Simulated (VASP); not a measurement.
Write the native input for VASP 6.6.1 that does the following.

| Property | Result |
| --- | --- |
| Task | single point |
| Functional | PBEsol |
| Potentials or basis | VASP PAW PBE potentials, release 64 (Pb_d, S) |
| Cutoff | 500 eV |
| k mesh | 4 × 4 × 4 |
| Occupations | gaussian, width 0.01 eV |
| Spin | no spin polarisation |
| Dipole correction | no |
| Further INCAR settings | ALGO = Normal; EDIFF = 1e-06; NBANDS = 28 |

The structure of PbS lies in POSCAR:

```
PbS
1.0
    2.0799530000     -5.9912970000      0.0000000000
    2.0799530000      5.9912970000      0.0000000000
    0.0000000000      0.0000000000      4.2793210000
Pb S
2 2
Direct
    0.8694370000      0.1305630000      0.7500000000
    0.1305630000      0.8694370000      0.2500000000
    0.6452030000      0.3547970000      0.7500000000
    0.3547970000      0.6452030000      0.2500000000
```

The input as run:

INCAR

```
SYSTEM = PbS
  PREC = Accurate
  ENCUT = 500
  EDIFF = 1E-6
  ISMEAR = 0
  SIGMA = 0.01
  LREAL = .False.
  LASPH = .True.
  NELM = 120
  ALGO = Normal
  ISIF = 2
  LWAVE = .False.
  LCHARG = .True.
  GGA = PS
  LELF = .True.
  LVHAR = .True.
  NBANDS = 28
  GGA_COMPAT = .False.
```

KPOINTS

```
Automatic mesh
0
Gamma
  4 4 4
  0 0 0
```

Potentials or basis: VASP PAW PBE potentials, release 64 (Pb_d, S).

Run with:

```bash
$ cat potpaw_PBE.64/Pb_d/POTCAR potpaw_PBE.64/S/POTCAR > POTCAR
$ mpirun -np 1 vasp_std > vasp.out
```

Results of the run:

```json
{"Pressure": "-2.0 GPa", "Largest force": "0.041 eV/Å", "Band gap on the k mesh": "1.22 eV (least direct gap 1.57 eV)"}
```

Caveat: the PAW data sets were made with another functional, which shifts forces and pressure a little; spin-orbit coupling is left out, which moves the levels of the heavy elements.

Run time: 58 s on 1 thread of Intel(R) Xeon(R) Platinum 8375C CPU @ 2.90GHz (Ice Lake), on a shared host, peak memory 0.27 GiB.
